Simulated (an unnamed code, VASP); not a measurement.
Two plane-wave programs on WC

```xyz
2
Lattice="1.6403 -2.1180 0.0000 1.6403 2.1180 0.0000 0.0000 0.0000 4.3094" Properties=species:S:1:pos:R:3 pbc="T T T"
W     1.6403    0.0000    2.1547
C     0.0000    0.0000    0.0000
```

Alike in both runs: task relaxation of cell and atoms; functional PBE; dispersion D4; k mesh 10 × 10 × 6; occupations fermi-dirac, width 0.05 eV; no spin polarisation.

|  | VASP | unnamed code |
| --- | --- | --- |
| version | VASP 6.6.1 | unnamed code |
| potentials or method | VASP PAW PBE potentials, release 64 (W_sv, C) | unnamed-code PAW |
| plane-wave cutoff (eV) | 600 | 420 |
| valence electrons in the cell | 18 | 18 |

|  | VASP | unnamed code | unnamed code less VASP |
| --- | --- | --- | --- |
| gap on the k mesh at the Fermi level, each at its own relaxed structure (eV) | none | none | - |
| relaxed volume (Å³/atom) | 11.42 | 11.40 | -0.014 |
| relaxed cell length with the largest relative difference (Å) | 3.009 | 3.007 | -0.0022 |

A gap of «none» marks a metal or a gap that the smearing closes.

Neither program's run includes spin-orbit coupling. Noted on VASP's run: the volume moved by over 15 %. Noted on the unnamed code's run: the volume moved by over 15 %; the plane-wave basis is chosen anew once the cell has moved, so the energies of steps on either side of that aren't comparable.

How long it took:

|  | VASP | unnamed code |
| --- | --- | --- |
| wall time | not given | 23 s |
| run on | 1 core | 2 threads |
| processor | AMD EPYC 7R13 (Zen 3) | Arm Neoverse V2 |
| launch command | `mpirun -np 1 vasp_std > vasp.out` | `dft run input.yaml --threads 2 --pin off --max-ram 5632MiB --backend cpu --events-out ev --progress --plain --runs-dir out` |

Each run was timed once on a shared host, so it is rough. The unnamed code's time covers its whole relaxation, of 17 steps. The unnamed code was a development build. These times show the scale of the cost.
